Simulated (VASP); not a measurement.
# CaS (Fm-3m) in VASP: notebook

CaS is run at these levels: LDA, revPBE; tasks: elastic constants.

All numbers are computed with VASP 6.6.1; they aren't measurements. Logs are shortened: lines on timing, memory, paths and dates and some standing lists are left out, and cuts for length are marked.

## (1) The cell of the first run

It takes space group Fm-3m (No. 225, cubic). The conventional cell has a = 5.564 Å, b = 5.564 Å, c = 5.564 Å, α = 90.00°, β = 90.00°, γ = 90.00°. Ca (site symmetry m-3m) has 6 S at 2.78 Å within 3.7 Å. S (site symmetry m-3m) has 6 Ca at 2.78 Å within 3.7 Å.

## (2) Elastic constants, LDA

Contents of INCAR:

```
SYSTEM = CaS
  PREC = Accurate
  ENCUT = 500
  EDIFF = 1E-8
  ISMEAR = 0
  SIGMA = 0.01
  LREAL = .False.
  LASPH = .True.
  NELM = 120
  ALGO = Normal
  ISIF = 3
  LWAVE = .False.
  LCHARG = .True.
  IBRION = 6
  NFREE = 2
  POTIM = 0.015
  NSW = 1
  GGA_COMPAT = .False.
```

Contents of KPOINTS:

```
regular mesh
0
Gamma
  6 6 6
  0 0 0
```

Contents of POSCAR:

```
CaS
1.0
    0.0000000000      2.7822162235      2.7822162235
    2.7822162235      0.0000000000      2.7822162235
    2.7822162235      2.7822162235      0.0000000000
Ca S
1 1
Direct
    0.0000000000      0.0000000000      0.0000000000
    0.5000000000      0.5000000000      0.5000000000
```

Potentials or basis: VASP PAW LDA potentials, release 64 (Ca_sv, S).

On the command line:

```console
$ cat potpaw_LDA.64/Ca_sv/POTCAR potpaw_LDA.64/S/POTCAR > POTCAR
$ mpirun -np 1 vasp_std > vasp.out
```

OUTCAR:

```text
SYSTEM = CaS
   PREC = Accurate
   ENCUT = 500
   EDIFF = 1E-8
   ISMEAR = 0
   LREAL = .False.
   LASPH = .True.
   NELM = 120
   ISIF = 3
   IBRION = 6
   NFREE = 2
   POTIM = 0.015
   NSW = 1

 ion  position               nearest neighbor table
   1  0.000  0.000  0.000-   2 2.78   2 2.78   2 2.78   2 2.78   2 2.78   2 2.78
   2  0.500  0.500  0.500-   1 2.78   1 2.78   1 2.78   1 2.78   1 2.78   1 2.78

  LATTYP: Found a face centered cubic cell.
 ALAT       =     5.5644324470

  Lattice vectors:

 A1 = (   0.0000000000,   2.7822162235,   2.7822162235)
 A2 = (   2.7822162235,   0.0000000000,   2.7822162235)
 A3 = (   2.7822162235,   2.7822162235,   0.0000000000)

Analysis of symmetry for initial positions (statically):
=====================================================================
 Subroutine PRICEL returns:
 Original cell was already a primitive cell.

 Routine SETGRP: Setting up the symmetry group for a
 face centered cubic supercell.

 Subroutine GETGRP returns: Found 48 space group operations
 (whereof 48 operations were pure point group operations)
 out of a pool of 48 trial point group operations.

The static configuration has the point symmetry O_h .

Analysis of symmetry for dynamics (positions and initial velocities):
=====================================================================
 Subroutine PRICEL returns:
 Original cell was already a primitive cell.

 Routine SETGRP: Setting up the symmetry group for a
 face centered cubic supercell.

 Subroutine GETGRP returns: Found 48 space group operations
 (whereof 48 operations were pure point group operations)
 out of a pool of 48 trial point group operations.

The dynamic configuration has the point symmetry O_h .

 Subroutine INISYM returns: Found 48 space group operations
 (whereof 48 operations are pure point group operations),
 and found     1 'primitive' translations

----------------------------------------------------------------------------------------

                                     Primitive cell

  volume of cell :      43.0728

  direct lattice vectors                    reciprocal lattice vectors
     0.000000000  2.782216223  2.782216223    -0.179712848  0.179712848  0.179712848
     2.782216223  0.000000000  2.782216223     0.179712848 -0.179712848  0.179712848
     2.782216223  2.782216223  0.000000000     0.179712848  0.179712848 -0.179712848

  length of vectors
     3.934647917  3.934647917  3.934647917     0.311271783  0.311271783  0.311271783

  position of ions in fractional coordinates (direct lattice)
     0.000000000  0.000000000  0.000000000
     0.500000000  0.500000000  0.500000000

  ion indices of the primitive-cell ions
   primitive index   ion index
                 1           1
                 2           2

----------------------------------------------------------------------------------------

 KPOINTS: regular mesh

Automatic generation of k-mesh.
 Grid dimensions read from file:
 generate k-points for:    6    6    6

 Generating k-lattice:

  Cartesian coordinates                     Fractional coordinates (reciprocal lattice)
    -0.029952141  0.029952141  0.029952141     0.166666667  0.000000000  0.000000000
     0.029952141 -0.029952141  0.029952141     0.000000000  0.166666667  0.000000000
     0.029952141  0.029952141 -0.029952141     0.000000000  0.000000000  0.166666667

  Length of vectors
     0.051878630  0.051878630  0.051878630

  Shift w.r.t. Gamma in fractional coordinates (k-lattice)
     0.000000000  0.000000000  0.000000000

 Subroutine IBZKPT returns following result:
 ===========================================

 Found     16 irreducible k-points:

 Following reciprocal coordinates:
            Coordinates               Weight
  0.000000  0.000000  0.000000      1.000000
  0.166667  0.000000  0.000000      8.000000
  0.333333  0.000000  0.000000      8.000000
  0.500000  0.000000  0.000000      4.000000
  0.166667  0.166667  0.000000      6.000000
  0.333333  0.166667  0.000000     24.000000
[... 8 lines left out ...]
 -0.333333  0.333333  0.166667     24.000000
 -0.333333  0.500000  0.166667     12.000000
   k-points           NKPTS =     16   k-points in BZ     NKDIM =     16   number of bands    NBANDS=     12
   number of dos      NEDOS =    301   number of ions     NIONS =      2
   total plane-waves  NPLWV =  27000
   dimension x,y,z NGX =    30 NGY =   30 NGZ =   30
   dimension x,y,z NGXF=    60 NGYF=   60 NGZF=   60
   ions per type =               1   1
[... 68 lines left out ...]
  --------------------------------------------------------------------------------------
  -------------------------------------------------------------------------------------
  Total        0.0692657      0.0692657      0.0692657      0.0000000      0.0000000     -0.0000000
  in kB        2.5764772      2.5764772      2.5764772      0.0000000      0.0000000     -0.0000000
  external PRESSURE =       2.5764772 kB  Pullay stress =       0.0000000 kB
[... 89 lines left out ...]
  FREE ENERGIE OF THE ION-ELECTRON SYSTEM (eV)
  ---------------------------------------------------
  free  energy   TOTEN  =       -11.4263703756 eV

  energy  without entropy=      -11.4263703756  energy(sigma->0) =      -11.42637038

 E-fermi :   3.2965     XC(G=0): -10.0633

 val. band max:        3.2178570012   @ k =   0.0000   0.0000   0.0000
 cond. band min:       5.1120662065   @ k =   0.5000   0.5000   0.0000
 fundamental gap:      1.8942092054
 Fermi energy:         3.2964730265

 k-point     1 :       0.0000    0.0000    0.0000
  band No.  band energies     occupation
      1     -35.2684      2.00000
      2     -16.5574      2.00000
      3     -16.5566      2.00000
      4     -16.5566      2.00000
      5      -8.3876      2.00000
      6       3.1935      2.00000
      7       3.1935      2.00000
      8       3.2179      2.00000
      9       7.0834      0.00000
     10       7.0834      0.00000
     11       7.2036      0.00000
     12       7.5763      0.00000
[... 331 lines left out ...]
 k-point    24 :       0.5000    0.0000    0.3333
  band No.  band energies     occupation
      1     -35.2446      2.00000
      2     -16.7322      2.00000
      3     -16.6470      2.00000
      4     -16.6150      2.00000
      5      -7.5818      2.00000
      6       0.6782      2.00000
      7       1.7191      2.00000
      8       2.1984      2.00000
      9       5.9971      0.00000
     10       9.2641      0.00000
     11       9.8608      0.00000
     12       9.9781      0.00000

 [... further k-points ...]

[... ionic steps 4 to 14 ...]

--------------------------------------- Ionic step       15  -------------------------------------------

 number of electron      15.9999999 magnetization

------------------------ aborting loop because EDIFF is reached ----------------------------------------
[... 67 lines left out ...]
--------------------------------------- Ionic step       17  -------------------------------------------

 number of electron      15.9999998 magnetization

 Free energy of the ion-electron system (eV)
  ---------------------------------------------------
  ext. energy  EPLUGINS =         0.00000000
  ---------------------------------------------------
  free energy    TOTEN  =       -11.43206968 eV

  energy without entropy =      -11.43206968  energy(sigma->0) =      -11.43206968

 E-fermi :   3.1279     XC(G=0):  -9.9974

 val. band max:        3.0817147920   @ k =   0.0000   0.0000   0.0000
 cond. band min:       5.0434720879   @ k =   0.0000   0.5000   0.5000
 fundamental gap:      1.9617572959
 Fermi energy:         3.1278789622

 k-point     1 :       0.0000    0.0000    0.0000
  band No.  band energies     occupation
      1     -35.4342      2.00000
      2     -16.7210      2.00000
      3     -16.7208      2.00000
      4     -16.7208      2.00000
      5      -8.4512      2.00000
      6       3.0816      2.00000
      7       3.0817      2.00000
      8       3.0817      2.00000
      9       7.0144      0.00000
     10       7.0149      0.00000
     11       7.0149      0.00000
     12       7.4153      0.00000
[... 331 lines left out ...]
 k-point    24 :       0.0000   -0.3333    0.3333
  band No.  band energies     occupation
      1     -35.4119      2.00000
      2     -16.8745      2.00000
      3     -16.8457      2.00000
      4     -16.7607      2.00000
      5      -7.5424      2.00000
      6       0.5852      2.00000
      7       1.0493      2.00000
      8       1.8273      2.00000
      9       7.3435      0.00000
     10       9.0391      0.00000
     11       9.2395      0.00000
     12       9.3991      0.00000

 [... further k-points ...]

------------------------ aborting loop because EDIFF is reached ----------------------------------------

  FORCE on cell =-STRESS in cart. coord.  units (eV):
  Direction    XX          YY          ZZ          XY          YZ          ZX
  --------------------------------------------------------------------------------------
  -------------------------------------------------------------------------------------
  Total        0.0747558      0.0686955      0.0686955     -0.0000000      0.0000000      0.0000000
  in kB        2.7806920      2.5552658      2.5552658     -0.0000000      0.0000000      0.0000000
  external PRESSURE =       2.6304079 kB  Pullay stress =       0.0000000 kB
[... 17 lines left out ...]
  FREE ENERGIE OF THE ION-ELECTRON SYSTEM (eV)
  ---------------------------------------------------
  free  energy   TOTEN  =       -11.4320696827 eV

  energy  without entropy=      -11.4320696827  energy(sigma->0) =      -11.43206968

 INTERNAL STRAIN TENSORS FROM STRAINED CELLS
 ============================================

 INTERNAL STRAIN TENSOR FOR ION    1 for displacements in x,y,z  (eV/Angst):
          X           Y           Z          XY          YZ          ZX
  --------------------------------------------------------------------------------
  x     0.00000    -0.00000     0.00000    -0.00000    -0.00000    -0.00000
  y     0.00000    -0.00000    -0.00000    -0.00000    -0.00000    -0.00000
  z    -0.00000     0.00000    -0.00000     0.00000     0.00000    -0.00000

 INTERNAL STRAIN TENSORS FROM DISPLACED ATOMS
 ============================================

 INTERNAL STRAIN TENSOR FOR ION    1 for displacements in x,y,z  (eV/Angst):
          X           Y           Z          XY          YZ          ZX
  --------------------------------------------------------------------------------
  x     0.00000     0.00000     0.00000     0.00000     0.00000     0.00000
  y     0.00000     0.00000     0.00000     0.00000     0.00000     0.00000
  z     0.00000     0.00000     0.00000     0.00000     0.00000     0.00000

 INTERNAL STRAIN TENSOR FOR ION    2 for displacements in x,y,z  (eV/Angst):
          X           Y           Z          XY          YZ          ZX
  --------------------------------------------------------------------------------
  x     0.00000     0.00000     0.00000     0.00000     0.00000     0.00000
  y     0.00000     0.00000     0.00000     0.00000     0.00000     0.00000
  z     0.00000     0.00000     0.00000     0.00000     0.00000     0.00000

 Eigenvectors and eigenvalues of the dynamical matrix
 ----------------------------------------------------

   1 f  =    7.317141 THz    45.974955 2PiTHz  244.073563 cm-1    30.261251 meV
             X         Y         Z           dx          dy          dz
      0.000000  0.000000  0.000000    -0.666474    0.000000    0.000000
      2.782216  2.782216  2.782216     0.745528   -0.000000    0.000000
[... 21 lines left out ...]
   6 f/i=    0.002093 THz     0.013148 2PiTHz    0.069802 cm-1     0.008654 meV
             X         Y         Z           dx          dy          dz
      0.000000  0.000000  0.000000     0.562094   -0.458548    0.172036
      2.782216  2.782216  2.782216     0.502491   -0.409925    0.153794

--------------------------------------------------------------------------------------------------------

 ELASTIC MODULI CONTR FROM IONIC RELAXATION (kBar)
 Direction    XX          YY          ZZ          XY          YZ          ZX
 --------------------------------------------------------------------------------
 XX           0.0000      0.0000      0.0000      0.0000      0.0000      0.0000
 YY           0.0000      0.0000      0.0000      0.0000      0.0000      0.0000
 ZZ           0.0000      0.0000      0.0000      0.0000      0.0000      0.0000
 XY           0.0000      0.0000      0.0000      0.0000      0.0000      0.0000
 YZ           0.0000      0.0000      0.0000      0.0000      0.0000      0.0000
 ZX           0.0000      0.0000      0.0000      0.0000      0.0000      0.0000
 --------------------------------------------------------------------------------

 TOTAL ELASTIC MODULI (kBar)
 Direction    XX          YY          ZZ          XY          YZ          ZX
 --------------------------------------------------------------------------------
 XX        1585.9516    237.6098    237.6098     -0.0000      0.0000      0.0000
 YY         237.6098   1585.9516    237.6098      0.0000     -0.0000      0.0000
 ZZ         237.6098    237.6098   1585.9516      0.0000      0.0000     -0.0000
 XY          -0.0000      0.0000      0.0000    351.5913      0.0000      0.0000
 YZ           0.0000     -0.0000      0.0000      0.0000    351.5913      0.0000
 ZX           0.0000      0.0000     -0.0000      0.0000      0.0000    351.5913
 --------------------------------------------------------------------------------
```

Run time: 7.1 min. Hardware: 1 thread of Intel Xeon 8259CL, shared host; peak memory 0.2 GiB.

What came out:

| Property | Result |
| --- | --- |
| Elastic constants C11, C12, C44 | 159, 24, 35 GPa |
| Voigt bulk modulus | 69 GPa |
| Highest phonon frequency at Γ, LO-TO splitting left out | 244 cm⁻¹ |

Phonon frequencies in cm⁻¹ (negative: imaginary):
```tsv
q point	frequencies
(0.000, 0.000, 0.000)	0 0 0 244 244 244
```

Elastic tensor in Voigt notation (GPa, in the Cartesian axes of the cell as first typed):
```
159  24  24   0   0   0
 24 159  24   0   0   0
 24  24 159   0   0   0
  0   0   0  35   0   0
  0   0   0   0  35   0
  0   0   0   0   0  35
```

Clamped-ion elastic tensor (GPa):
```
159  24  24   0   0   0
 24 159  24   0   0   0
 24  24 159   0   0   0
  0   0   0  35   0   0
  0   0   0   0  35   0
  0   0   0   0   0  35
```

On the elastic constants: the cell is under a pressure of 0.26 GPa, the mean of the first three numbers on OUTCAR's first "in kB" line. VASP's IBRION = 6 tables leave the pressure out of the nine constants of the upper-left block (C11, C12, …, C33). This is a convention, and it matters only for a stressed cell: the moduli and the test of stability need the slopes of stress against strain, which include it. So 0.26 GPa was added to those nine, and the others, such as C44, are unchanged. The table in the OUTCAR excerpt is as VASP printed it.

## (3) Elastic constants, LDA

Contents of INCAR:

```
  PREC = Accurate
  ENCUT = 500
  EDIFF = 1E-8
  ISMEAR = 0
  SIGMA = 0.01
  LREAL = F
  LASPH = T
  NELM = 120
  ALGO = Normal
  ISIF = 3
  LWAVE = F
  LCHARG = T
  GGA = CA
  IBRION = 6
  NFREE = 2
  POTIM = 0.015
  NSW = 1
  GGA_COMPAT = F
```

Contents of KPOINTS:

```
regular mesh
0
Gamma
  6 6 6
```

POSCAR is that of step 2.

Potentials or basis: VASP PAW LDA potentials, release 64 (Ca_sv, S).

On the command line:

```console
$ cat potpaw_LDA.64/Ca_sv/POTCAR potpaw_LDA.64/S/POTCAR > POTCAR
$ mpirun -np 1 vasp_std > vasp.out
```

Wall time 7.6 min (1 thread of Intel Xeon 8259CL, shared host); peak memory 0.2 GiB.

It converged, with:

| Quantity | Value |
| --- | --- |
| Elastic constants C11, C12, C44 | 159, 24, 35 GPa |
| Voigt bulk modulus | 69 GPa |
| Highest phonon frequency at Γ, LO-TO splitting left out | 244 cm⁻¹ |

Phonon frequencies in cm⁻¹ (negative: imaginary):
```tsv
q point	frequencies
(0.000, 0.000, 0.000)	0 0 0 244 244 244
```

Elastic tensor in Voigt notation (GPa, in the Cartesian axes of the cell as first typed):
```
159  24  24   0   0   0
 24 159  24   0   0   0
 24  24 159   0   0   0
  0   0   0  35   0   0
  0   0   0   0  35   0
  0   0   0   0   0  35
```

Clamped-ion elastic tensor (GPa):
```
159  24  24   0   0   0
 24 159  24   0   0   0
 24  24 159   0   0   0
  0   0   0  35   0   0
  0   0   0   0  35   0
  0   0   0   0   0  35
```

[end of part 1 of 2]
